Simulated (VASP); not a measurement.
Set up this calculation in VASP 6.6.1, as the native input.

```
Task                   : single point
Functional             : PBE
Potentials or basis    : VASP PAW PBE potentials, release 64 (Ba_sv, Ti_sv, O)
Cutoff                 : 520 eV
k mesh                 : 6 × 6 × 6
Occupations            : gaussian, width 0.05 eV
Spin                   : no spin polarisation
Dipole correction      : no
Further INCAR settings : ALGO = Normal; EDIFF = 1e-06; NBANDS = 28
```

The structure of BaTiO3 lies in POSCAR:

```
BaTiO3
1.0
    2.8940643404      1.7066772096      2.3563003940
   -2.8320770416      1.5993120587      2.3563003940
   -0.0619872988     -3.3059892684      2.3563003940
Ba Ti O
1 1 3
Direct
    0.0049545205      0.0049545205      0.0049545205
    0.5191875227      0.5191875227      0.5191875227
    0.4883938465      0.4883938465      0.9777702638
    0.4883938465      0.9777702638      0.4883938465
    0.9777702638      0.4883938465      0.4883938465
```

This cell differs from its parent crystal: strain +0.0375 x Voigt [0, 0, 0, 0, 0, 1].

These files were run (other wordings do the same):

INCAR

```
PREC     = Accurate       # precision mode
ENCUT    = 520            # plane-wave cutoff, eV
EDIFF    = 1E-6           # SCF threshold, eV
ISMEAR   = 0              # smearing method
SIGMA    = 0.05           # smearing width, eV
LREAL    = F              # projectors in reciprocal space
LASPH    = T              # aspherical terms in the spheres
NELM     = 100            # most SCF steps
ALGO     = Normal         # electronic algorithm
ISIF     = 2              # what is computed and relaxed
LWAVE    = F              # write WAVECAR
LCHARG   = T              # write CHGCAR
GGA      = PE             # functional
LELF     = T              # ELF
LVHAR    = T            
NBANDS   = 28             # bands
```

KPOINTS

```
Automatic mesh
0
Gamma
  6 6 6
```

Potentials or basis: VASP PAW PBE potentials, release 64 (Ba_sv, Ti_sv, O).

The run is started by

```console
$ cat potpaw_PBE.64/Ba_sv/POTCAR potpaw_PBE.64/Ti_sv/POTCAR potpaw_PBE.64/O/POTCAR > POTCAR
$ mpirun -np 1 vasp_std > vasp.out
```

It gave:

- Pressure: 1.8 GPa
- Largest force: 0.263 eV/Å
- Band gap on the k mesh: 2.51 eV (least direct gap 3.00 eV)

Caveat: the cell differs from its parent crystal (strain +0.0375 x Voigt [0, 0, 0, 0, 0, 1]); spin-orbit coupling is left out, which moves the levels of the heavy elements.

Wall time 2.6 min on 1 thread of Intel(R) Xeon(R) Platinum 8488C (Sapphire Rapids) (shared host), peak memory 0.33 GiB.
